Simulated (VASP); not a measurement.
Input of a VASP 6.6.1 run:

INCAR

```
SYSTEM = CdHg3Se4
  PREC = Accurate
  ENCUT = 500
  EDIFF = 1E-6
  ISMEAR = -1
  SIGMA = 0.15
  LREAL = .False.
  LASPH = .True.
  NELM = 120
  ALGO = Normal
  ISIF = 2
  LWAVE = .False.
  LCHARG = .False.
  GGA = PE
  NBANDS = 46
  GGA_COMPAT = .False.
```

File KPOINTS:

```
Automatic mesh
0
Gamma
  8 8 8
  0 0 0
```

Contents of POSCAR:

```
CdHg3Se4
1.0
   -3.1223905400      3.1223905400      6.2462244608
    3.1223905400     -3.1223905400      6.2462244608
    3.1223905400      3.1223905400     -6.2462244608
Cd Hg Se
1 3 4
Direct
    0.0000000000      0.0000000000      0.0000000000
    0.7500000000      0.2500000000      0.5000000000
    0.5000000000      0.5000000000      0.0000000000
    0.2500000000      0.7500000000      0.5000000000
    0.3727194985      0.3727194985      0.4969389069
    0.1242194083      0.6272805015      0.0000000000
    0.8757805917      0.8757805917      0.5030610931
    0.6272805015      0.1242194083      0.0000000000
```

Potentials or basis: VASP PAW PBE potentials, release 64 (Cd, Hg, Se).

The run is started by

```console
$ cat potpaw_PBE.64/Cd/POTCAR potpaw_PBE.64/Hg/POTCAR potpaw_PBE.64/Se/POTCAR > POTCAR
$ mpirun -np 1 vasp_std > vasp.out
```

Q: Predict the pressure.

A: 0.2 GPa.

Q: Estimate the band gap on the k mesh.

A: Zero (filled and empty bands touch).

Caveat: semilocal functionals underestimate gaps, and a narrow one can read as zero; spin-orbit coupling is left out, which moves the levels of the heavy elements.

Run time: the PBE single point behind this (8 atoms in its input) needed 14 min of wall time on one MPI rank of AMD EPYC 9755. The host was shared, so the time is rough.
